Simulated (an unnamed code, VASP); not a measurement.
**One calculation of GaN, two programs**

The input POSCAR:

```
GaN
1.0
    3.1830984299      0.0000000000      0.0000000000
   -1.5915492150      2.7566441030      0.0000000000
    0.0000000000      0.0000000000      5.1835962425
Ga N
2 2
Direct
    0.3333333333      0.6666666667      1.0328704501
    0.6666666667      0.3333333333      0.4653497591
    0.3333333333      0.6666666667      0.3789772820
    0.6666666667      0.3333333333      0.8728025088
```

File INCAR.step1:

```
SYSTEM = GaN
PREC = Accurate
ENCUT = 520
ISMEAR = 0
SIGMA = 0.05
LREAL = .FALSE.
LASPH = .TRUE.
NELM = 100
NBANDS = 26
GGA = PE
ALGO = Normal
EDIFF = 1E-4
LWAVE = .TRUE.
LCHARG = .FALSE.
```

File INCAR.step2:

```
SYSTEM = GaN
PREC = Accurate
ENCUT = 520
EDIFF = 1E-6
ISMEAR = 0
SIGMA = 0.05
LREAL = .FALSE.
LASPH = .TRUE.
NELM = 100
ALGO = Normal
ISIF = 2
LWAVE = .FALSE.
LCHARG = .TRUE.
METAGGA = R2SCAN
LMIXTAU = .TRUE.
LELF = .TRUE.
LVHAR = .TRUE.
NBANDS = 26
ISTART = 1
```

File KPOINTS:

```
Automatic mesh
0
G
  12 12 6
  0 0 0
```

Input for the unnamed code:

```yaml
crystal:
  lattice:
    - [3.1830984299, 0.0, 0.0]
    - [-1.591549215, 2.756644103, 0.0]
    - [0.0, 0.0, 5.1835962425]
  atoms:
    - { symbol: Ga, position: [0.3333333333, 0.6666666667, 1.0328704501] }
    - { symbol: Ga, position: [0.6666666667, 0.3333333333, 0.4653497591] }
    - { symbol: "N", position: [0.3333333333, 0.6666666667, 0.378977282] }
    - { symbol: "N", position: [0.6666666667, 0.3333333333, 0.8728025088] }
basis:
  ecutwfc: 500
kpoints:
  mp_grid: { grid: [12, 12, 6] }
hamiltonian:
  xc: r2scan
scf:
  occupations: { method: gaussian, width: 0.05 }
output:
  forces: true
  stress: true
  eigenvalues: true
  write_density: true
  write_potential: true
  elf: true
  volumetric_format: npy
```

Change from the starting cell: mode 6 (335.5 1/cm) frozen in, largest displacement +0.175 Å.

Alike in both runs: task single point; functional r2SCAN; k mesh 12 × 12 × 6; occupations gaussian, width 0.05 eV; no spin polarisation.

|  | VASP | unnamed code |
| --- | --- | --- |
| version | VASP 6.6.1 | unnamed code |
| potentials or method | VASP PAW PBE potentials, release 64 (Ga_d, N), cutoff 520 eV | scalar-relativistic, plane waves, PAW |
| valence electrons in the cell | 36 | 36 |

|  | VASP | unnamed code | unnamed code less VASP |
| --- | --- | --- | --- |
| gap on the k mesh at the Fermi level (eV) | 1.23 | 1.26 | +0.027 |
| least direct gap on the mesh (eV) | 1.23 | 1.26 | +0.027 |
| pressure (GPa) | 5.5 | 4.3 | -1.16 |
| traceless stress, the component that is largest in VASP (GPa) | 2.41 | 2.52 | +0.102 |
| rms of the force components (eV/Å) | 2.216 | 2.185 | -0.0318 |

VASP's potentials were made for PBE, not for r2SCAN. Atom by atom the forces differ by 0.034 eV/Å (rms over components).

How long it took:

|  | unnamed code | VASP |
| --- | --- | --- |
| wall time | 17 s | not given |
| run on | 2 threads | 1 core |
| processor | virtual AMD Turin (Zen 5) | Intel Xeon 6975P-C |
| launch command | `dft run input.yaml --threads 2 --pin off --max-ram 5120MiB --backend cpu --events-out ev --progress --plain --runs-dir out` | `mpirun -np 1 vasp_std > vasp.out` |

Each time is that of a single run on a shared host, so it is rough. A run may also have computed things that aren't shown. The unnamed code was a development build. These times show the scale of the cost.
